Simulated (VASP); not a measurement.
# GaSb (R3m) in VASP: notebook

Aim: see how the results for GaSb move with the level of theory and the settings. Levels: PBE, r2SCAN. Tasks: single point.

Everything below comes from runs of VASP 6.6.1. Logs are shortened: lines on timing, memory, paths and dates and some standing lists are left out, and cuts for length are marked.

### 1 The cell of the first run

The structure is trigonal, space group R3m (No. 160). The conventional cell has a = 4.510 Å, b = 4.510 Å, c = 10.444 Å, α = 90.00°, β = 90.00°, γ = 120.00°. Within 3.5 Å of Ga (site symmetry 3m) lie 4 Sb at 2.66 to 2.73 Å. Sb (site symmetry 3m) has 4 Ga at 2.66 to 2.73 Å within 3.5 Å.

### 2 Single point, PBE (epitaxial 111 strain +4.0%)

INCAR

```
SYSTEM = GaSb
PREC = Accurate ; ENCUT = 500
EDIFF = 1E-6 ; ISMEAR = -1
SIGMA = 0.02 ; LREAL = .FALSE.
LASPH = .TRUE. ; NELM = 120
ALGO = Normal ; ISIF = 2
LWAVE = .FALSE. ; LCHARG = .FALSE.
GGA = PE ; NBANDS = 16
GGA_COMPAT = .FALSE.
```

KPOINTS

```
regular mesh
0
G
  8 8 8
  0 0 0
```

POSCAR

```
GaSb
1.0
   -0.1160181300      3.0728024101      3.0728024101
    3.0728024101     -0.1160181300      3.0728024101
    3.0728024101      3.0728024101     -0.1160181300
Ga Sb
1 1
Direct
   -0.0025029122     -0.0025029122     -0.0025029122
    0.2525029122      0.2525029122      0.2525029122
```

Potentials or basis: VASP PAW PBE potentials, release 64 (Ga_d, Sb).

Command:

```bash
cat potpaw_PBE.64/Ga_d/POTCAR potpaw_PBE.64/Sb/POTCAR > POTCAR
mpirun -np 1 vasp_std > vasp.out
```

OUTCAR:

```text
SYSTEM = GaSb
   PREC = Accurate
   ENCUT = 500
   EDIFF = 1E-6
   ISMEAR = -1
   LREAL = .FALSE.
   LASPH = .TRUE.
   NELM = 120
   ISIF = 2
   GGA = PE

 ion  position               nearest neighbor table
   1  0.997  0.997  0.997-   2 2.66   2 2.73   2 2.73   2 2.73
   2  0.253  0.253  0.253-   1 2.66   1 2.73   1 2.73   1 2.73

  LATTYP: Found a trigonal (rhomboedric) cell.
 ALAT       =     4.3471472841
 COS(alpha) =     0.4619143027

  Lattice vectors:

 A1 = (  -0.1160181300,   3.0728024101,   3.0728024101)
 A2 = (   3.0728024101,  -0.1160181300,   3.0728024101)
 A3 = (   3.0728024101,   3.0728024101,  -0.1160181300)

Analysis of symmetry for initial positions (statically):
=====================================================================
 Subroutine PRICEL returns:
 Original cell was already a primitive cell.

 Routine SETGRP: Setting up the symmetry group for a
 trigonal (rhombohedral) supercell.

 Subroutine GETGRP returns: Found  6 space group operations
 (whereof  6 operations were pure point group operations)
 out of a pool of 12 trial point group operations.

The static configuration has the point symmetry C_3v.

Analysis of symmetry for dynamics (positions and initial velocities):
=====================================================================
 Subroutine PRICEL returns:
 Original cell was already a primitive cell.

 Routine SETGRP: Setting up the symmetry group for a
 trigonal (rhombohedral) supercell.

 Subroutine GETGRP returns: Found  6 space group operations
 (whereof  6 operations were pure point group operations)
 out of a pool of 12 trial point group operations.

The dynamic configuration has the point symmetry C_3v.

 Subroutine INISYM returns: Found  6 space group operations
 (whereof  6 operations are pure point group operations),
 and found     1 'primitive' translations

----------------------------------------------------------------------------------------

                                     Primitive cell

  volume of cell :      61.3123

  direct lattice vectors                    reciprocal lattice vectors
    -0.116018130  3.072802410  3.072802410    -0.153780765  0.159814806  0.159814806
     3.072802410 -0.116018130  3.072802410     0.159814806 -0.153780765  0.159814806
     3.072802410  3.072802410 -0.116018130     0.159814806  0.159814806 -0.153780765

[... 73 lines left out ...]
 SYSTEM =  GaSb
   PREC   = accura    normal or accurate (medium, high low for compatibility)
   ISTART =      0    job   : 0-new  1-cont  2-samecut
   ICHARG =      2    charge: 1-file 2-atom 10-const
   ISPIN  =      1    spin polarized calculation?
   LNONCOLLINEAR =      F non collinear calculations
   LSORBIT =      F    spin-orbit coupling
   LASPH  =      T    aspherical Exc in radial PAW
   ENCUT  =  500.0 eV  36.75 Ry    6.06 a.u.   7.93  7.93  7.93*2*pi/ulx,y,z
   NELM   =    120;   NELMIN=  2; NELMDL= -5     # of ELM steps
   EDIFF  = 0.1E-05   stopping-criterion for ELM
   LREAL  =      F    real-space projection
   EDIFFG = 0.1E-04   stopping-criterion for IOM
   NSW    =      0    number of steps for IOM
   IBRION =     -1    ionic relax: 0-MD 1-quasi-New 2-CG
   NFREE  =      0    steps in history (QN), initial steepest desc. (CG)
   ISIF   =      2    stress and relaxation
   ISYM   =      2    0-nonsym 1-usesym 2-fastsym
   POTIM  = 0.5000    time-step for ionic-motion
   TEBEG  =    0.0;   TEEND  =   0.0 temperature during run
   PSTRESS=    0.0 pullay stress
   NELECT =      18.0000    total number of electrons
   NUPDOWN=      -1.0000    fix difference up-down
   EMIN   =  10.00;   EMAX   =-10.00  energy-range for DOS
   EFERMI =   0.00;   METHOD = LEGACY
   ISMEAR =    -1;   SIGMA  =   0.02  broadening in eV -4-tet -1-fermi 0-gaus
   EFERMI_NEDOS =   21; number of points for ismear=-14 and -15
   IALGO  =     38    algorithm
   IMIX   =      4    mixing-type and parameters
     AMIX     =   0.40;   BMIX     =  1.00
     AMIX_MAG =   1.60;   BMIX_MAG =  1.00
  volume/ion in A,a.u.               =      30.66       206.88
  Fermi-wavevector in a.u.,A,eV,Ry     =   1.088052  2.056121 16.107363  1.183858
  Thomas-Fermi vector in A             =   2.224225
   LORBIT       =      0    0 simple, 1 ext, 2 COOP (PROOUT), +10 PAW based schemes
   GGA     = PE    functional components
   LHFCALC =     F    Hartree Fock is set to
   AEXX    =    0.0000 exact exchange contribution
   IVDW    =     0    specifies the selected vdW correction
   LEPSILON=     F    determine dielectric tensor
   LRPA    =     F    only Hartree local field effects (RPA)
 non-spin polarized calculation
  energy-cutoff  :      500.00
  volume of cell :       61.31
 maximum number of plane-waves:      1570
   NGX = 15   NGY = 15   NGZ = 15

 number of electron      18.0000002 magnetization

 Free energy of the ion-electron system (eV)
  ---------------------------------------------------
  ext. energy  EPLUGINS =         0.00000000
  ---------------------------------------------------
  free energy    TOTEN  =        -7.33698567 eV

  energy without entropy =       -7.33655431  energy(sigma->0) =       -7.33676999

 E-fermi :   4.1470     XC(G=0):  -8.7958

 val. band max:        4.1294724499   @ k =   0.1250   0.0000   0.0000
 cond. band min:       4.1513859920   @ k =   0.3750   0.3750   0.3750
 fundamental gap:      0.0219135421
 Fermi energy:         4.1469548154

 k-point     1 :       0.0000    0.0000    0.0000
  band No.  band energies     occupation
      1     -10.7183      2.00000
      2     -10.7176      2.00000
      3     -10.7176      2.00000
      4     -10.6779      2.00000
      5     -10.6779      2.00000
      6      -6.8256      2.00000
[... 433 lines left out ...]
      3     -10.7104      2.00000
      4     -10.6798      2.00000
      5     -10.6767      2.00000
      6      -5.9513      2.00000
[... 8 lines left out ...]
     15      12.3987      0.00000
     16      13.3942      0.00000

 [... further k-points ...]
[... 5 lines left out ...]
  --------------------------------------------------------------------------------------
  -------------------------------------------------------------------------------------
  Total       -0.2995068     -0.2995068     -0.2995068      0.4766304      0.4766304      0.4766304
  in kB       -7.8265344     -7.8265344     -7.8265344     12.4550263     12.4550263     12.4550263
  external PRESSURE =      -7.8265344 kB  Pullay stress =       0.0000000 kB

 VOLUME and BASIS-vectors are now :
 -----------------------------------------------------------------------------
  energy-cutoff  :      500.00
  volume of cell :       61.31
      direct lattice vectors                 reciprocal lattice vectors
    -0.116018130  3.072802410  3.072802410    -0.153780765  0.159814806  0.159814806
     3.072802410 -0.116018130  3.072802410     0.159814806 -0.153780765  0.159814806
     3.072802410  3.072802410 -0.116018130     0.159814806  0.159814806 -0.153780765

 POSITION                                       TOTAL-FORCE (eV/Angst)
 -----------------------------------------------------------------------------------
      6.01450      6.01450      6.01450        -0.037326     -0.037326     -0.037326
      1.52249      1.52249      1.52249         0.037326      0.037326      0.037326
 -----------------------------------------------------------------------------------
    total drift:                               -0.000060     -0.000060     -0.000059

  FREE ENERGIE OF THE ION-ELECTRON SYSTEM (eV)
  ---------------------------------------------------
  free  energy   TOTEN  =        -7.3369856681 eV

  energy  without entropy=       -7.3365543117  energy(sigma->0) =       -7.33676999
```

Run time: 62 s. Hardware: 1 thread of Intel Xeon 8259CL, shared host; peak memory 0.21 GiB.

What came out:

```yaml
Free_energy: -7.3370 eV
Pressure: -0.8 GPa
Largest_force: 0.065 eV/Å
Band_gap_on_the_k_mesh: zero (band 9 reaches 4.13 eV, above the bottom of band 10 at 4.02 eV)
```

Forces in eV/Å, atoms in the order of the input:
```
Ga  -0.037 -0.037 -0.037
Sb   0.037  0.037  0.037
```

Caveat: the cell differs from its parent crystal (epitaxial 111 strain +4.0%); spin-orbit coupling is left out, which moves the levels of the heavy elements.

(Part 1 of 2 ends here.)
